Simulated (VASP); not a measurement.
# InAs (F-43m) in VASP: single point with PBE

Aim: the single point of InAs with PBE.

Everything below comes from runs of VASP 6.6.1. Logs are shortened: lines on timing, memory, paths and dates and some standing lists are left out, and cuts for length are marked.

### 1 The cell of the first run

It takes space group F-43m (No. 216, cubic). The conventional cell has a = 6.186 Å, b = 6.186 Å, c = 6.186 Å, α = 90.00°, β = 90.00°, γ = 90.00°. In (site symmetry -43m) has 4 As at 2.68 Å within 3.5 Å. As (site symmetry -43m) has 4 In at 2.68 Å within 3.5 Å.

### 2 Single point, PBE

Contents of INCAR:

```
PREC = Accurate
ENCUT = 500
EDIFF = 1E-6
ISMEAR = 0
SIGMA = 0.1
LREAL = F
LASPH = T
NELM = 120
ALGO = Normal
ISIF = 2
LWAVE = F
LCHARG = F
GGA = PE
NBANDS = 16
GGA_COMPAT = F
```

Contents of KPOINTS:

```
regular mesh
0
Gamma
  12 12 12
```

Contents of POSCAR:

```
InAs
1.0
    0.0000000000      3.0932299442      3.0932299442
    3.0932299442      0.0000000000      3.0932299442
    3.0932299442      3.0932299442      0.0000000000
In As
1 1
Direct
    0.0000000000      0.0000000000      0.0000000000
    0.2500000000      0.2500000000      0.2500000000
```

Potentials or basis: VASP PAW PBE potentials, release 64 (In_d, As).

On the command line:

```
$ cat potpaw_PBE.64/In_d/POTCAR potpaw_PBE.64/As/POTCAR > POTCAR
$ mpirun -np 1 vasp_std > vasp.out
```

OUTCAR:

```text
PREC = Accurate
   ENCUT = 500
   EDIFF = 1E-6
   ISMEAR = 0
   LREAL = F
   LASPH = T
   NELM = 120
   ISIF = 2
   GGA = PE

 ion  position               nearest neighbor table
   1  0.000  0.000  0.000-   2 2.68   2 2.68   2 2.68   2 2.68
   2  0.250  0.250  0.250-   1 2.68   1 2.68   1 2.68   1 2.68

  LATTYP: Found a face centered cubic cell.
 ALAT       =     6.1864598884

  Lattice vectors:

 A1 = (   0.0000000000,   3.0932299442,   3.0932299442)
 A2 = (   3.0932299442,   0.0000000000,   3.0932299442)
 A3 = (   3.0932299442,   3.0932299442,   0.0000000000)

Analysis of symmetry for initial positions (statically):
=====================================================================
 Subroutine PRICEL returns:
 Original cell was already a primitive cell.

 Routine SETGRP: Setting up the symmetry group for a
 face centered cubic supercell.

 Subroutine GETGRP returns: Found 24 space group operations
 (whereof 24 operations were pure point group operations)
 out of a pool of 48 trial point group operations.

The static configuration has the point symmetry T_d .

Analysis of symmetry for dynamics (positions and initial velocities):
=====================================================================
 Subroutine PRICEL returns:
 Original cell was already a primitive cell.

 Routine SETGRP: Setting up the symmetry group for a
 face centered cubic supercell.

 Subroutine GETGRP returns: Found 24 space group operations
 (whereof 24 operations were pure point group operations)
 out of a pool of 48 trial point group operations.

The dynamic configuration has the point symmetry T_d .

 Subroutine INISYM returns: Found 24 space group operations
 (whereof 24 operations are pure point group operations),
 and found     1 'primitive' translations

----------------------------------------------------------------------------------------

                                     Primitive cell

  volume of cell :      59.1925

  direct lattice vectors                    reciprocal lattice vectors
     0.000000000  3.093229944  3.093229944    -0.161643334  0.161643334  0.161643334
     3.093229944  0.000000000  3.093229944     0.161643334 -0.161643334  0.161643334
     3.093229944  3.093229944  0.000000000     0.161643334  0.161643334 -0.161643334

  length of vectors
     4.374487739  4.374487739  4.374487739     0.279974467  0.279974467  0.279974467

  position of ions in fractional coordinates (direct lattice)
     0.000000000  0.000000000  0.000000000
     0.250000000  0.250000000  0.250000000

  ion indices of the primitive-cell ions
   primitive index   ion index
                 1           1
                 2           2

----------------------------------------------------------------------------------------

 KPOINTS: regular mesh

Automatic generation of k-mesh.
 Grid dimensions read from file:
 generate k-points for:   12   12   12

 Generating k-lattice:

  Cartesian coordinates                     Fractional coordinates (reciprocal lattice)
    -0.013470278  0.013470278  0.013470278     0.083333333  0.000000000  0.000000000
     0.013470278 -0.013470278  0.013470278     0.000000000  0.083333333  0.000000000
     0.013470278  0.013470278 -0.013470278     0.000000000  0.000000000  0.083333333

  Length of vectors
     0.023331206  0.023331206  0.023331206

  Shift w.r.t. Gamma in fractional coordinates (k-lattice)
     0.000000000  0.000000000  0.000000000

 Subroutine IBZKPT returns following result:
 ===========================================

 Found     72 irreducible k-points:

 Following reciprocal coordinates:
            Coordinates               Weight
  0.000000  0.000000  0.000000      1.000000
  0.083333  0.000000  0.000000      8.000000
  0.166667  0.000000  0.000000      8.000000
  0.250000  0.000000  0.000000      8.000000
  0.333333  0.000000  0.000000      8.000000
  0.416667  0.000000  0.000000      8.000000
[... 16 lines left out ...]
  0.500000  0.166667  0.000000     24.000000
 -0.416667  0.166667  0.000000     24.000000
 [... further k-points ...]
   k-points           NKPTS =     72   k-points in BZ     NKDIM =     72   number of bands    NBANDS=     16
   number of dos      NEDOS =    301   number of ions     NIONS =      2
   total plane-waves  NPLWV =  32768
   dimension x,y,z NGX =    32 NGY =   32 NGZ =   32
   dimension x,y,z NGXF=    64 NGYF=   64 NGZF=   64
   ions per type =               1   1
   NGX,Y,Z   is equivalent  to a cutoff of  12.16, 12.16, 12.16 a.u.
   NGXF,Y,Z  is equivalent  to a cutoff of  24.32, 24.32, 24.32 a.u.
 SYSTEM =  unknown system
   PREC   = accura    normal or accurate (medium, high low for compatibility)
   ISTART =      0    job   : 0-new  1-cont  2-samecut
   ICHARG =      2    charge: 1-file 2-atom 10-const
   ISPIN  =      1    spin polarized calculation?
   LNONCOLLINEAR =      F non collinear calculations
   LSORBIT =      F    spin-orbit coupling
   LASPH  =      T    aspherical Exc in radial PAW
   ENCUT  =  500.0 eV  36.75 Ry    6.06 a.u.   7.98  7.98  7.98*2*pi/ulx,y,z
   NELM   =    120;   NELMIN=  2; NELMDL= -5     # of ELM steps
   EDIFF  = 0.1E-05   stopping-criterion for ELM
   LREAL  =      F    real-space projection
   EDIFFG = 0.1E-04   stopping-criterion for IOM
   NSW    =      0    number of steps for IOM
   IBRION =     -1    ionic relax: 0-MD 1-quasi-New 2-CG
   NFREE  =      0    steps in history (QN), initial steepest desc. (CG)
   ISIF   =      2    stress and relaxation
   ISYM   =      2    0-nonsym 1-usesym 2-fastsym
   POTIM  = 0.5000    time-step for ionic-motion
   TEBEG  =    0.0;   TEEND  =   0.0 temperature during run
   PSTRESS=    0.0 pullay stress
   NELECT =      18.0000    total number of electrons
   NUPDOWN=      -1.0000    fix difference up-down
   EMIN   =  10.00;   EMAX   =-10.00  energy-range for DOS
   EFERMI =   0.00;   METHOD = LEGACY
   ISMEAR =     0;   SIGMA  =   0.10  broadening in eV -4-tet -1-fermi 0-gaus
   EFERMI_NEDOS =   21; number of points for ismear=-14 and -15
   IALGO  =     38    algorithm
   IMIX   =      4    mixing-type and parameters
     AMIX     =   0.40;   BMIX     =  1.00
     AMIX_MAG =   1.60;   BMIX_MAG =  1.00
  volume/ion in A,a.u.               =      29.60       199.73
  Fermi-wavevector in a.u.,A,eV,Ry     =   1.100889  2.080378 16.489665  1.211956
  Thomas-Fermi vector in A             =   2.237307
   LORBIT       =      0    0 simple, 1 ext, 2 COOP (PROOUT), +10 PAW based schemes
   GGA     = PE    functional components
   LHFCALC =     F    Hartree Fock is set to
   AEXX    =    0.0000 exact exchange contribution
   IVDW    =     0    specifies the selected vdW correction
   LEPSILON=     F    determine dielectric tensor
   LRPA    =     F    only Hartree local field effects (RPA)
 non-spin polarized calculation
 Gauss-broadening in eV      SIGMA  =   0.10
  energy-cutoff  :      500.00
  volume of cell :       59.19
 maximum number of plane-waves:      1524
   NGX = 15   NGY = 15   NGZ = 15

 number of electron      18.0000010 magnetization

 Free energy of the ion-electron system (eV)
  ---------------------------------------------------
  ext. energy  EPLUGINS =         0.00000000
  ---------------------------------------------------
  free energy    TOTEN  =        -7.71979730 eV

  energy without entropy =       -7.71963882  energy(sigma->0) =       -7.71971806

 E-fermi :   3.9058     XC(G=0):  -8.7967

 val. band max:        3.8406353690   @ k =   0.0000   0.0000   0.0000
 cond. band min:       4.4655870988   @ k =   0.0833   0.0000   0.0000
 fundamental gap:      0.6249517298
 Fermi energy:         3.9057942725

 k-point     1 :       0.0000    0.0000    0.0000
  band No.  band energies     occupation
      1     -10.4260      2.00000
      2     -10.4260      2.00000
      3     -10.4260      2.00000
      4     -10.3263      2.00000
      5     -10.3263      2.00000
      6      -7.6010      2.00000
[... 8 lines left out ...]
     15      13.3461      0.00000
     16      13.3461      0.00000

 k-point     2 :       0.0833    0.0000    0.0000
  band No.  band energies     occupation
      1     -10.4328      2.00000
      2     -10.4239      2.00000
      3     -10.4239      2.00000
      4     -10.3263      2.00000
      5     -10.3263      2.00000
      6      -7.5372      2.00000
[... 8 lines left out ...]
     15      12.8260      0.00000
     16      12.8260      0.00000

 k-point     3 :       0.1667    0.0000    0.0000
  band No.  band energies     occupation
      1     -10.4507      2.00000
      2     -10.4184      2.00000
      3     -10.4184      2.00000
      4     -10.3262      2.00000
      5     -10.3262      2.00000
      6      -7.3528      2.00000
[... 8 lines left out ...]
     15      12.3499      0.00000
     16      12.3499      0.00000

 k-point     4 :       0.2500    0.0000    0.0000
  band No.  band energies     occupation
      1     -10.4743      2.00000
      2     -10.4116      2.00000
      3     -10.4116      2.00000
      4     -10.3252      2.00000
      5     -10.3252      2.00000
      6      -7.0716      2.00000
[... 8 lines left out ...]
     15      12.3049      0.00000
     16      12.3049      0.00000
[... 324 lines left out ...]
 k-point    22 :       0.4167    0.1667    0.0000
  band No.  band energies     occupation
      1     -10.5185      2.00000
      2     -10.3968      2.00000
      3     -10.3921      2.00000
      4     -10.3330      2.00000
      5     -10.3171      2.00000
      6      -6.4650      2.00000
[... 8 lines left out ...]
     15      13.7196      0.00000
     16      14.3807      0.00000

 k-point    23 :       0.5000    0.1667    0.0000
  band No.  band energies     occupation
      1     -10.5266      2.00000
      2     -10.3959      2.00000
      3     -10.3906      2.00000
      4     -10.3292      2.00000
      5     -10.3180      2.00000
      6      -6.2379      2.00000
[... 8 lines left out ...]
     15      13.9777      0.00000
     16      14.4436      0.00000

 k-point    24 :      -0.4167    0.1667    0.0000
  band No.  band energies     occupation
      1     -10.5264      2.00000
      2     -10.3962      2.00000
      3     -10.3918      2.00000
      4     -10.3254      2.00000
      5     -10.3212      2.00000
      6      -6.2032      2.00000
[... 8 lines left out ...]
     15      13.3381      0.00000
     16      13.7584      0.00000

 [... further k-points ...]

------------------------ aborting loop because EDIFF is reached ----------------------------------------

  FORCE on cell =-STRESS in cart. coord.  units (eV):
  Direction    XX          YY          ZZ          XY          YZ          ZX
  --------------------------------------------------------------------------------------
  -------------------------------------------------------------------------------------
  Total        0.0163268      0.0163268      0.0163268      0.0000000     -0.0000000      0.0000000
  in kB        0.4419204      0.4419204      0.4419204      0.0000000     -0.0000000      0.0000000
  external PRESSURE =       0.4419204 kB  Pullay stress =       0.0000000 kB

 VOLUME and BASIS-vectors are now :
 -----------------------------------------------------------------------------
  energy-cutoff  :      500.00
  volume of cell :       59.19
      direct lattice vectors                 reciprocal lattice vectors
     0.000000000  3.093229944  3.093229944    -0.161643334  0.161643334  0.161643334
     3.093229944  0.000000000  3.093229944     0.161643334 -0.161643334  0.161643334
     3.093229944  3.093229944  0.000000000     0.161643334  0.161643334 -0.161643334

 POSITION                                       TOTAL-FORCE (eV/Angst)
 -----------------------------------------------------------------------------------
      0.00000      0.00000      0.00000         0.000000      0.000000      0.000000
      1.54661      1.54661      1.54661        -0.000000     -0.000000     -0.000000
 -----------------------------------------------------------------------------------
    total drift:                               -0.000000     -0.000000      0.000000

  FREE ENERGIE OF THE ION-ELECTRON SYSTEM (eV)
  ---------------------------------------------------
  free  energy   TOTEN  =        -7.7197973042 eV

  energy  without entropy=       -7.7196388207  energy(sigma->0) =       -7.71971806
```

Run time: 99 s. Hardware: 1 thread of Intel Xeon 8259CL, shared host; peak memory 0.19 GiB.

What came out:

* Free energy: -7.7198 eV
* Pressure: 0.0 GPa
* Band gap on the k mesh: zero (filled and empty bands touch)

Levels at points of the mesh, in eV from the Fermi level:
```csv
k point,band 5,band 6,band 7,band 8,band 9,band 10,band 11,band 12,band 13,band 14
"(0.00, 0.00, 0.00)",-14.23,-11.51,-0.61,-0.07,-0.07,-0.07,3.81,3.81,3.81,7.21
"(0.50, 0.00, 0.00)",-14.23,-10.24,-5.50,-0.96,-0.96,0.75,4.57,4.57,6.69,8.63
"(0.50, 0.50, 0.00)",-14.21,-9.77,-5.62,-2.17,-2.17,1.59,1.98,8.69,8.74,8.74
```

Caveat: semilocal functionals underestimate gaps, and a narrow one can read as zero; spin-orbit coupling is left out, which moves the levels of the heavy elements.

The gap in the log of VASP goes by the Fermi energy; the results here count the filled bands.